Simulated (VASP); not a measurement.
Input of a VASP 6.6.1 run:

The input INCAR:

```
SYSTEM = TiAl
ALGO = Normal
EDIFF = 1E-6
ENCUT = 500
GGA = CA
GGA_COMPAT = .False.
ISIF = 2
ISMEAR = 1
LASPH = .True.
LCHARG = .False.
LREAL = .False.
LWAVE = .False.
NBANDS = 14
NELM = 120
PREC = Accurate
SIGMA = 0.1
```

Contents of KPOINTS:

```
k-points
0
Gamma
  7 7 7
  0 0 0
```

Contents of POSCAR:

```
TiAl
1.0
    3.0180000000      0.0000000000      0.0000000000
    0.0000000000      3.0180000000      0.0000000000
    0.0000000000      0.0000000000      3.0180000000
Ti Al
1 1
Direct
    0.5000000000      0.5000000000      0.5000000000
    0.0000000000      0.0000000000      0.0000000000
```

Potentials or basis: VASP PAW LDA potentials, release 64 (Ti_sv, Al).

Command:

```bash
$ cat potpaw_LDA.64/Ti_sv/POTCAR potpaw_LDA.64/Al/POTCAR > POTCAR
$ mpirun -np 1 vasp_std > vasp.out
```

Estimate the band gap on the k mesh.

zero (an odd number of electrons rules out a gap without spin polarisation).

Estimate the pressure.

16.0 GPa.

Caveat: the cell stands under pressure.

Cost: the LDA single point behind this (2 atoms in its input) took 12 s of wall time on one MPI rank of AMD EPYC 7R43 (Zen 3). The host was shared, so the time is rough.
